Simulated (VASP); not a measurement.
# SiGe2 (P-3m1) in VASP: relaxation of cell and atoms with r2SCAN

Aim: the relaxation of cell and atoms of SiGe2 with r2SCAN.

All numbers are computed with VASP 6.6.1; they aren't measurements. Logs are shortened: lines on timing, memory, paths and dates and some standing lists are left out, and cuts for length are marked.

## Step 1: The cell of the first run

It takes space group P-3m1 (No. 164, trigonal). The conventional cell has a = 3.998 Å, b = 3.998 Å, c = 9.787 Å, α = 90.00°, β = 90.00°, γ = 120.00°. Si (site symmetry 3m) has 1 Si at 2.36 Å and 3 Ge at 2.44 Å within 3.1 Å. Within 3.2 Å of Ge (site symmetry 3m) lie 4 Ge at 2.46 to 2.49 Å. Ge (site symmetry 3m) has 3 Si at 2.44 Å and 1 Ge at 2.49 Å within 3.2 Å.

## Step 2: Relaxation of cell and atoms, r2SCAN

POSCAR reads:

```
SiGe2
1.0
    3.9976429786      0.0000000000      0.0000000000
   -1.9988214893      3.4620603747      0.0000000000
    0.0000000000      0.0000000000      9.7869898913
Si Ge
2 4
Direct
    0.0000000000      0.0000000000      0.8792597315
    0.0000000000      0.0000000000      0.1207402685
    0.6666666667      0.3333333333      0.5436619329
    0.3333333333      0.6666666667      0.2018584887
    0.6666666667      0.3333333333      0.7981415113
    0.3333333333      0.6666666667      0.4563380671
```

INCAR.step1 reads:

```
ALGO = Normal ; EDIFF = 1E-4
ENCUT = 600 ; GGA = PE
ISMEAR = -1 ; LASPH = True
LCHARG = False ; LREAL = False
LWAVE = True ; NELM = 80
PREC = Accurate ; SIGMA = 0.02
```

INCAR.step2 reads:

```
ALGO = Normal ; EDIFF = 1E-6
EDIFFG = -0.005 ; ENCUT = 600
IBRION = 2 ; ISIF = 3
ISMEAR = -1 ; ISTART = 1
LASPH = True ; LCHARG = False
LMIXTAU = True ; LREAL = False
LWAVE = False ; METAGGA = R2SCAN
NELM = 80 ; NSW = 80
PREC = Accurate ; SIGMA = 0.02
```

KPOINTS reads:

```
k-points
0
Gamma
  6 6 2
```

Potentials or basis: VASP PAW PBE potentials, release 64 (Si, Ge_d).

Launch:

```bash
cat potpaw_PBE.64/Si/POTCAR potpaw_PBE.64/Ge_d/POTCAR > POTCAR
cp INCAR.step1 INCAR
mpirun -np 1 vasp_std > vasp.out
cp INCAR.step2 INCAR
mpirun -np 1 vasp_std > vasp.out
```

OUTCAR:

```text
EDIFF = 1E-6
   EDIFFG = -0.005
   ENCUT = 600
   IBRION = 2
   ISIF = 3
   ISMEAR = -1
   ISTART = 1
   LASPH = True
   LREAL = False
   METAGGA = R2SCAN
   NELM = 80
   NSW = 80
   PREC = Accurate

 ion  position               nearest neighbor table
   1  0.000  0.000  0.879-   2 2.36   5 2.44   5 2.44   5 2.44
   2  0.000  0.000  0.121-   1 2.36   4 2.44   4 2.44   4 2.44
   3  0.667  0.333  0.544-   6 2.46   6 2.46   6 2.46   5 2.49
   4  0.333  0.667  0.202-   2 2.44   2 2.44   2 2.44   6 2.49
   5  0.667  0.333  0.798-   1 2.44   1 2.44   1 2.44   3 2.49
   6  0.333  0.667  0.456-   3 2.46   3 2.46   3 2.46   4 2.49

  LATTYP: Found a hexagonal cell.
 ALAT       =     3.9976429786
 C/A-ratio  =     2.4481900819

  Lattice vectors:

 A1 = (   3.9976429786,   0.0000000000,   0.0000000000)
 A2 = (  -1.9988214893,   3.4620603747,   0.0000000000)
 A3 = (   0.0000000000,   0.0000000000,   9.7869898913)

Analysis of symmetry for initial positions (statically):
=====================================================================
 Subroutine PRICEL returns:
 Original cell was already a primitive cell.

 Routine SETGRP: Setting up the symmetry group for a
 hexagonal supercell.

 Subroutine GETGRP returns: Found 12 space group operations
 (whereof 12 operations were pure point group operations)
 out of a pool of 24 trial point group operations.

The static configuration has the point symmetry D_3d.

Analysis of symmetry for dynamics (positions and initial velocities):
=====================================================================
 Subroutine PRICEL returns:
 Original cell was already a primitive cell.

 Routine SETGRP: Setting up the symmetry group for a
 hexagonal supercell.

 Subroutine GETGRP returns: Found 12 space group operations
 (whereof 12 operations were pure point group operations)
 out of a pool of 24 trial point group operations.

The dynamic configuration has the point symmetry D_3d.

 Subroutine INISYM returns: Found 12 space group operations
 (whereof 12 operations are pure point group operations),
 and found     1 'primitive' translations

----------------------------------------------------------------------------------------

                                     Primitive cell

  volume of cell :     135.4527

  direct lattice vectors                    reciprocal lattice vectors
     3.997642979  0.000000000  0.000000000     0.250147401  0.144422669  0.000000000
    -1.998821489  3.462060375  0.000000000     0.000000000  0.288845338  0.000000000
     0.000000000  0.000000000  9.786989891     0.000000000  0.000000000  0.102176462

  length of vectors
     3.997642979  3.997642979  9.786989891     0.288845338  0.288845338  0.102176462

  position of ions in fractional coordinates (direct lattice)
     0.000000000  0.000000000  0.879259731
     0.000000000  0.000000000  0.120740269
     0.666666667  0.333333333  0.543661933
     0.333333333  0.666666667  0.201858489
     0.666666667  0.333333333  0.798141511
     0.333333333  0.666666667  0.456338067

  ion indices of the primitive-cell ions
   primitive index   ion index
                 1           1
                 2           2
                 3           3
                 4           4
                 5           5
                 6           6

----------------------------------------------------------------------------------------

 KPOINTS: k-points

Automatic generation of k-mesh.
 Grid dimensions read from file:
 generate k-points for:    6    6    2

 Generating k-lattice:

  Cartesian coordinates                     Fractional coordinates (reciprocal lattice)
     0.041691233  0.024070445  0.000000000     0.166666667 -0.000000000  0.000000000
     0.000000000  0.048140890  0.000000000     0.000000000  0.166666667  0.000000000
     0.000000000  0.000000000  0.051088231     0.000000000  0.000000000  0.500000000

  Length of vectors
     0.048140890  0.048140890  0.051088231

  Shift w.r.t. Gamma in fractional coordinates (k-lattice)
     0.000000000  0.000000000  0.000000000

 Subroutine IBZKPT returns following result:
 ===========================================

 Found     14 irreducible k-points:

 Following reciprocal coordinates:
            Coordinates               Weight
  0.000000  0.000000  0.000000      1.000000
  0.166667  0.000000  0.000000      6.000000
  0.333333  0.000000  0.000000      6.000000
  0.500000 -0.000000  0.000000      3.000000
  0.166667  0.166667  0.000000      6.000000
  0.333333  0.166667  0.000000     12.000000
  0.333333  0.333333  0.000000      2.000000
  0.000000  0.000000  0.500000      1.000000
  0.166667  0.000000  0.500000      6.000000
  0.333333  0.000000  0.500000      6.000000
  0.500000 -0.000000  0.500000      3.000000
  0.166667  0.166667  0.500000      6.000000
  0.333333  0.166667  0.500000     12.000000
  0.333333  0.333333  0.500000      2.000000
   k-points           NKPTS =     14   k-points in BZ     NKDIM =     14   number of bands    NBANDS=     38
   number of dos      NEDOS =    301   number of ions     NIONS =      6
   total plane-waves  NPLWV =  81920
   dimension x,y,z NGX =    32 NGY =   32 NGZ =   80
   dimension x,y,z NGXF=    64 NGYF=   64 NGZF=  160
   ions per type =               2   4
   NGX,Y,Z   is equivalent  to a cutoff of  13.31, 13.31, 13.59 a.u.
   NGXF,Y,Z  is equivalent  to a cutoff of  26.62, 26.62, 27.18 a.u.
 SYSTEM =  unknown system
   PREC   = accura    normal or accurate (medium, high low for compatibility)
   ISTART =      1    job   : 0-new  1-cont  2-samecut
   ICHARG =      0    charge: 1-file 2-atom 10-const
   ISPIN  =      1    spin polarized calculation?
   LNONCOLLINEAR =      F non collinear calculations
   LSORBIT =      F    spin-orbit coupling
   LASPH  =      T    aspherical Exc in radial PAW
   ENCUT  =  600.0 eV  44.10 Ry    6.64 a.u.   7.98  7.98 19.55*2*pi/ulx,y,z
   NELM   =     80;   NELMIN=  2; NELMDL=  0     # of ELM steps
   EDIFF  = 0.1E-05   stopping-criterion for ELM
   LREAL  =      F    real-space projection
   EDIFFG = -.5E-02   stopping-criterion for IOM
   NSW    =     80    number of steps for IOM
   IBRION =      2    ionic relax: 0-MD 1-quasi-New 2-CG
   NFREE  =      1    steps in history (QN), initial steepest desc. (CG)
   ISIF   =      3    stress and relaxation
   ISYM   =      2    0-nonsym 1-usesym 2-fastsym
   POTIM  = 0.5000    time-step for ionic-motion
   TEBEG  =    0.0;   TEEND  =   0.0 temperature during run
   PSTRESS=    0.0 pullay stress
   NELECT =      64.0000    total number of electrons
   NUPDOWN=      -1.0000    fix difference up-down
   EMIN   =  10.00;   EMAX   =-10.00  energy-range for DOS
   EFERMI =   0.00;   METHOD = LEGACY
   ISMEAR =    -1;   SIGMA  =   0.02  broadening in eV -4-tet -1-fermi 0-gaus
   EFERMI_NEDOS =   21; number of points for ismear=-14 and -15
   IALGO  =     38    algorithm
   IMIX   =      4    mixing-type and parameters
     AMIX     =   0.40;   BMIX     =  1.00
     AMIX_MAG =   1.60;   BMIX_MAG =  1.00
  volume/ion in A,a.u.               =      22.58       152.35
  Fermi-wavevector in a.u.,A,eV,Ry     =   1.275084  2.409560 22.120895  1.625840
  Thomas-Fermi vector in A             =   2.407816
   LORBIT       =      0    0 simple, 1 ext, 2 COOP (PROOUT), +10 PAW based schemes
   METAGGA = R2SCAN    functional components
   LHFCALC =     F    Hartree Fock is set to
   AEXX    =    0.0000 exact exchange contribution
   IVDW    =     0    specifies the selected vdW correction
   LEPSILON=     F    determine dielectric tensor
   LRPA    =     F    only Hartree local field effects (RPA)
 conjugate gradient relaxation of ions
 non-spin polarized calculation
  energy-cutoff  :      600.00
  volume of cell :      135.45
 maximum number of plane-waves:      4548
 NGX is ok and might be reduce to    32
   NGX = 15   NGY = 15   NGZ = 39

--------------------------------------- Ionic step        1  -------------------------------------------

 number of electron      63.9999988 magnetization

 Free energy of the ion-electron system (eV)
  ---------------------------------------------------
  ext. energy  EPLUGINS =         0.00000000
  ---------------------------------------------------
  free energy    TOTEN  =       -72.89541357 eV

  energy without entropy =      -72.89541357  energy(sigma->0) =      -72.89541357

------------------------ aborting loop because EDIFF is reached ----------------------------------------

  FORCE on cell =-STRESS in cart. coord.  units (eV):
  Direction    XX          YY          ZZ          XY          YZ          ZX
  --------------------------------------------------------------------------------------
  -------------------------------------------------------------------------------------
  Total       -2.0629538     -2.0629538     -2.3237435      0.0000000      0.0000000      0.0000000
  in kB      -24.4012627    -24.4012627    -27.4859646      0.0000000      0.0000000      0.0000000
  external PRESSURE =     -25.4294966 kB  Pullay stress =       0.0000000 kB
[... 101 lines left out ...]
  FREE ENERGIE OF THE ION-ELECTRON SYSTEM (eV)
  ---------------------------------------------------
  free  energy   TOTEN  =       -72.9333176819 eV

  energy  without entropy=      -72.9333176818  energy(sigma->0) =      -72.93331768

[... ionic steps 4 to 19 ...]

--------------------------------------- Ionic step       20  -------------------------------------------

 number of electron      64.0000005 magnetization

------------------------ aborting loop because EDIFF is reached ----------------------------------------

  FORCE on cell =-STRESS in cart. coord.  units (eV):
  Direction    XX          YY          ZZ          XY          YZ          ZX
  --------------------------------------------------------------------------------------
  -------------------------------------------------------------------------------------
  Total       -0.0382581     -0.0382581     -0.0354353      0.0000000      0.0000000      0.0000000
  in kB       -0.4682545     -0.4682545     -0.4337056      0.0000000      0.0000000      0.0000000
  external PRESSURE =      -0.4567382 kB  Pullay stress =       0.0000000 kB
[... 65 lines left out ...]
  energy  without entropy=      -72.9340345282  energy(sigma->0) =      -72.93403453

--------------------------------------- Ionic step       22  -------------------------------------------

 number of electron      64.0000005 magnetization

 Free energy of the ion-electron system (eV)
  ---------------------------------------------------
  ext. energy  EPLUGINS =         0.00000000
  ---------------------------------------------------
  free energy    TOTEN  =       -72.93403503 eV

  energy without entropy =      -72.93403503  energy(sigma->0) =      -72.93403503

 E-fermi :   5.5008     XC(G=0): -10.5150

 val. band max:        5.0846632503   @ k =   0.0000   0.0000   0.0000
 cond. band min:       5.9216401885   @ k =   0.0000   0.0000   0.5000
 fundamental gap:      0.8369769382
 Fermi energy:         5.5007656856

 k-point     1 :       0.0000    0.0000    0.0000
  band No.  band energies     occupation
      1     -20.2537      2.00000
      2     -20.2537      2.00000
      3     -20.2160      2.00000
      4     -20.2109      2.00000
      5     -20.1790      2.00000
      6     -20.1790      2.00000
[... 596 lines left out ...]
  FREE ENERGIE OF THE ION-ELECTRON SYSTEM (eV)
  ---------------------------------------------------
  free  energy   TOTEN  =       -72.9340350266 eV

  energy  without entropy=      -72.9340350265  energy(sigma->0) =      -72.93403503

 reached required accuracy - stopping structural energy minimisation
```

Run time: 79 min. Hardware: 1 thread of Intel Xeon 8259CL, shared host; peak memory 0.34 GiB.

What came out:

```
Free energy                           : -72.9340 eV
Relaxed volume                        : 21.82 Å³/atom
Relaxed cell                          : a = 3.956 Å, b = 3.956 Å, c = 9.658 Å, α = 90.00°, β = 90.00°, γ = 120.00°
Space group after relaxing (to 0.1 Å) : P-3m1 (No. 164)
Energy gained by relaxing             : 6.4 meV/atom
Ionic steps                           : 22
Pressure after relaxing               : 0.0 GPa
Band gap on the k mesh                : 0.84 eV (least direct gap 1.01 eV)
```

Forces in eV/Å, atoms in the order of the input:
```
Si   0.000  0.000  0.000
Si   0.000  0.000  0.000
Ge   0.000  0.000  0.003
Ge   0.000  0.000  0.002
Ge   0.000  0.000 -0.002
Ge   0.000  0.000 -0.003
```

Step by step:
```tsv
step	energy change (eV)	largest force (eV/Å)	pressure (GPa)	volume (Å³)
1	0.0000	0.0468	-2.54	135.45
2	-0.0272	0.0988	1.52	128.55
3	-0.0379	0.0805	0.05	130.87
4	-0.0379	0.0798	-0.03	130.96
5	-0.0384	0.0291	-0.04	130.95
6	-0.0385	0.0285	-0.03	130.95
7	-0.0386	0.0156	0.00	130.88
8	-0.0386	0.0151	-0.01	130.88
9	-0.0386	0.0056	0.10	130.83
10	-0.0386	0.0074	0.01	130.84
11	-0.0386	0.0061	0.01	130.84
12	-0.0386	0.0063	0.02	130.84
13	-0.0386	0.0072	0.00	130.88
14	-0.0386	0.0075	0.07	130.87
15	-0.0386	0.0057	-0.03	130.88
16	-0.0386	0.0058	-0.02	130.88
17	-0.0386	0.0061	0.00	130.87
18	-0.0386	0.0054	-0.04	130.91
19	-0.0386	0.0034	0.10	130.89
20	-0.0386	0.0012	-0.05	130.90
21	-0.0386	0.0025	-0.06	130.90
22	-0.0386	0.0028	-0.01	130.89
```

Final structure:
```
Si Ge
1.0
     3.95602    0.00000    0.00000
    -1.97801    3.42601    0.00000
     0.00000    0.00000    9.65763
Si Ge
2 4
Direct
  0.00000 0.00000 0.87855
  0.00000 0.00000 0.12145
  0.66667 0.33333 0.54322
  0.33333 0.66667 0.20251
  0.66667 0.33333 0.79749
  0.33333 0.66667 0.45678
```

Caveat: the PAW data sets were made with another functional, which shifts forces and pressure a little.
